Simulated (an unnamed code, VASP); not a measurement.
**Two plane-wave programs on PtBr2**

Contents of INCAR:

```
PREC = Accurate
ENCUT = 600
EDIFF = 1E-6
ISMEAR = -1
SIGMA = 0.05
LREAL = False
LASPH = True
NELM = 60
ALGO = Normal
ISIF = 3
LWAVE = False
LCHARG = False
GGA = PE
IBRION = 2
NSW = 100
EDIFFG = -0.005
```

Contents of KPOINTS:

```
regular mesh
0
Gamma
  11 11 11
```

The input POSCAR:

```
PtBr2
1.0
    0.0000000000      2.8569094183      2.8569094183
    2.8569094183      0.0000000000      2.8569094183
    2.8569094183      2.8569094183      0.0000000000
Pt Br
1 2
Direct
    0.0000000000      0.0000000000      0.0000000000
    0.2500000000      0.2500000000      0.2500000000
    0.7500000000      0.7500000000      0.7500000000
```

Input for the unnamed code:

```yaml
crystal:
  lattice:
    - [0.0, 2.8569094183, 2.8569094183]
    - [2.8569094183, 0.0, 2.8569094183]
    - [2.8569094183, 2.8569094183, 0.0]
  atoms:
    - { symbol: Pt, position: [0.0, 0.0, 0.0] }
    - { symbol: Br, position: [0.25, 0.25, 0.25] }
    - { symbol: Br, position: [0.75, 0.75, 0.75] }
kpoints:
  mp_grid: { grid: [11, 11, 11] }
scf:
  occupations: { method: fermi_dirac, width: 0.05 }
hamiltonian:
  xc: pbe
  pseudopotentials: { kind: paw }
output:
  forces: true
  stress: true
relax:
  f_tol: 0.005
  max_steps: 80
  cell: {}
```

Alike in both runs: task relaxation of cell and atoms; functional PBE; k mesh 11 × 11 × 11; occupations fermi-dirac, width 0.05 eV; no spin polarisation.

```csv
,VASP,unnamed code
version,VASP 6.6.1,unnamed code
potentials or method,"VASP PAW PBE potentials, release 64 (Pt, Br)","PAW with the unnamed code's default frozen-core files, scalar-relativistic"
plane-wave cutoff (eV),600,420
valence electrons in the cell,24,32
```

```csv
,VASP,unnamed code,unnamed code less VASP
relaxed volume (Å³/atom),24.17,24.18,+0.015
relaxed cell length with the largest relative difference (Å),4.680,4.681,+0.0010
```

VASP's potentials hold 24 valence electrons a cell and the unnamed code's 32, so a difference there can come from the potentials and not from the codes.

Neither program's run includes spin-orbit coupling. Noted on VASP's run: the volume moved by over 15 %.
